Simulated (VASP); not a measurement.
**MoSeO: single point with HSE06**

MoSeO, a slab with vacuum:

```
CELL_PARAMETERS angstrom
3.01185 0.00000 0.00000
-1.50593 2.60834 0.00000
0.00000 0.00000 30.15497
ATOMIC_POSITIONS crystal
Mo 0.33333 0.66667 0.30567
O 0.66667 0.33333 0.34274
Se 0.66667 0.33333 0.24697
```

This cell differs from its parent crystal: strain -1.5%.

| Property | Result |
| --- | --- |
| Program | VASP 6.6.1 |
| Task | single point |
| Functional | HSE06 |
| Potentials or basis | VASP PAW PBE potentials, release 64 (Mo_sv, O, Se) |
| Cutoff | 520 eV |
| k mesh | 6 × 6 × 1 |
| Occupations | gaussian, width 0.01 eV |
| Spin | no spin polarisation |
| Dipole correction | yes |
| Grid for exact exchange (PRECFOCK) | Normal |
| Further INCAR settings | ALGO = Normal; EDIFF = 1e-06; NBANDS = 20 |
| Share of exact exchange | 0.25 |
| Screening parameter | 0.2079 1/Å |

- Largest force: 0.368 eV/Å
- Band gap on the k mesh: 1.58 eV (least direct gap 2.73 eV)

Forces in eV/Å, atoms in the order of the input:
```
Mo   0.000  0.000 -0.047
O    0.000  0.000 -0.321
Se   0.000  0.000  0.368
```

Levels at points of the mesh, in eV from the valence-band top:
```tsv
k point	band 11	band 12	band 13	band 14	band 15	band 16
(0.00, 0.00, 0.00)	-1.72	-1.72	0.00	3.02	3.02	3.99
(0.50, 0.00, 0.00)	-3.37	-1.84	-1.25	2.24	2.83	3.94
```

Wall time 42 min on 1 thread of Intel(R) Xeon(R) Platinum 8488C (Sapphire Rapids), with other jobs on the host, peak memory 0.52 GiB.

Caveat: the cell differs from its parent crystal (strain -1.5%); the PAW data sets were made with another functional, which shifts forces and pressure a little.
